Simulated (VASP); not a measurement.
A run of VASP 6.6.1 is set up as follows.

File INCAR:

```
  ALGO = Normal
  EDIFF = 1E-7
  EDIFFG = -0.01
  ENCUT = 500
  GGA = PE
  GGA_COMPAT = False
  IBRION = 2
  ISIF = 3
  ISMEAR = 0
  LASPH = True
  LCHARG = False
  LREAL = False
  LWAVE = False
  NELM = 120
  NELMIN = 4
  NSW = 100
  PREC = Accurate
  SIGMA = 0.1
```

File KPOINTS:

```
k-points
0
Gamma
  12 12 14
```

Contents of POSCAR:

```
Ba2Mo
1.0
    5.8355005337      0.0000000000      0.0000000000
   -2.9177502668      5.0536917060      0.0000000000
    0.0000000000      0.0000000000      3.1055844869
Ba Mo
2 1
Direct
    0.3333333333      0.6666666667      0.5000000000
    0.6666666667      0.3333333333      0.5000000000
    0.0000000000      0.0000000000      0.0000000000
```

Potentials or basis: VASP PAW PBE potentials, release 64 (Ba_sv, Mo_sv).

The run is started by

```bash
$ cat potpaw_PBE.64/Ba_sv/POTCAR potpaw_PBE.64/Mo_sv/POTCAR > POTCAR
$ mpirun -np 1 vasp_std > vasp.out
```

Task: What does it give for the relaxed cell?

Result: a = 5.899 Å, b = 5.899 Å, c = 3.177 Å, α = 90.00°, β = 90.00°, γ = 120.00°.

Task: What does it give for the band gap on the k mesh?

Result: Zero (bands 17 and 18 overlap by 0.92 eV).

Task: What does it give for the relaxed volume?

Result: 31.91 Å³/atom.

Task: Predict the space group after relaxing (to 0.1 Å).

Result: P6/mmm (No. 191).

Final structure:
```cif
data_structure
_symmetry_space_group_name_H-M 'P 1'
_symmetry_Int_Tables_number 1
_cell_length_a 5.8985
_cell_length_b 5.8985
_cell_length_c 3.1773
_cell_angle_alpha 90.000
_cell_angle_beta 90.000
_cell_angle_gamma 120.000
_cell_volume 95.74
loop_
_atom_site_label
_atom_site_type_symbol
_atom_site_fract_x
_atom_site_fract_y
_atom_site_fract_z
_atom_site_occupancy
Ba1 Ba 0.33333 0.66667 0.50000 1
Ba2 Ba 0.66667 0.33333 0.50000 1
Mo1 Mo 0.00000 0.00000 0.00000 1
```

Caveat: spin-orbit coupling is left out, which moves the levels of the heavy elements.

Cost: the PBE cell relaxation behind this (3 atoms in its input) took 19 min on one MPI rank of Intel Xeon 8259CL. The host was shared with other jobs, which can slow a run.
